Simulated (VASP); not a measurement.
Set up this calculation in VASP 6.6.1, as the native input.

| Item | Value |
| --- | --- |
| Task | single point |
| Functional | PBE |
| Potentials or basis | VASP PAW PBE potentials, release 64 (Pt_sv_GW, Fe_sv) |
| Cutoff | 690 eV |
| k mesh | 8 × 8 × 6 |
| Occupations | fermi-dirac, width 0.05 eV |
| Spin | collinear spin, ferromagnetic start |
| Starting moments | [0.0, 3.0] μB |
| Fixed moment | 3 μB |
| Dipole correction | no |
| Further INCAR settings | ALGO = Normal; EDIFF = 1e-06; NBANDS = 28 |

The structure of FePt lies in POSCAR:

```
FePt
1.0
    2.7235000000      0.0000000000      0.0000000000
    0.0000000000      2.7235000000      0.0000000000
    0.0000000000      0.0000000000      3.7200000000
Pt Fe
1 1
Direct
    0.5000000000      0.5000000000      0.5000000000
    0.0000000000      0.0000000000      0.0000000000
```

The input as run:

INCAR

```
SYSTEM = FePt
PREC = Accurate ; ENCUT = 690
EDIFF = 1E-6 ; ISMEAR = -1
SIGMA = 0.05 ; LREAL = .FALSE.
LASPH = .TRUE. ; NELM = 200
ALGO = Normal ; ISIF = 2
LWAVE = .FALSE. ; LCHARG = .TRUE.
ISPIN = 2 ; MAGMOM = 0 3
LORBIT = 11 ; NUPDOWN = 3.0
LMAXMIX = 4 ; GGA = PE
LELF = .TRUE. ; LVHAR = .TRUE.
NBANDS = 28 ; GGA_COMPAT = .FALSE.
```

KPOINTS

```
regular mesh
0
G
  8 8 6
  0 0 0
```

Potentials or basis: VASP PAW PBE potentials, release 64 (Pt_sv_GW, Fe_sv).

Launch:

```bash
$ cat potpaw_PBE.64/Pt_sv_GW/POTCAR potpaw_PBE.64/Fe_sv/POTCAR > POTCAR
$ mpirun -np 1 vasp_std > vasp.out
```

It gave:

```
Pressure                                              : 0.3 GPa
Net moment                                            : 3.00 μB per cell
Site moments                                          : Pt +0.24; Fe +2.68 μB
Valence electrons inside the program's atomic spheres : Pt 18.03; Fe 13.67
```

Caveat: the total moment is fixed, so each spin has its own Fermi level and the state may be an excited one.

Run time: 45 s on 1 thread of Intel(R) Xeon(R) 6975P-C (Granite Rapids) (shared host), peak memory 0.25 GiB.
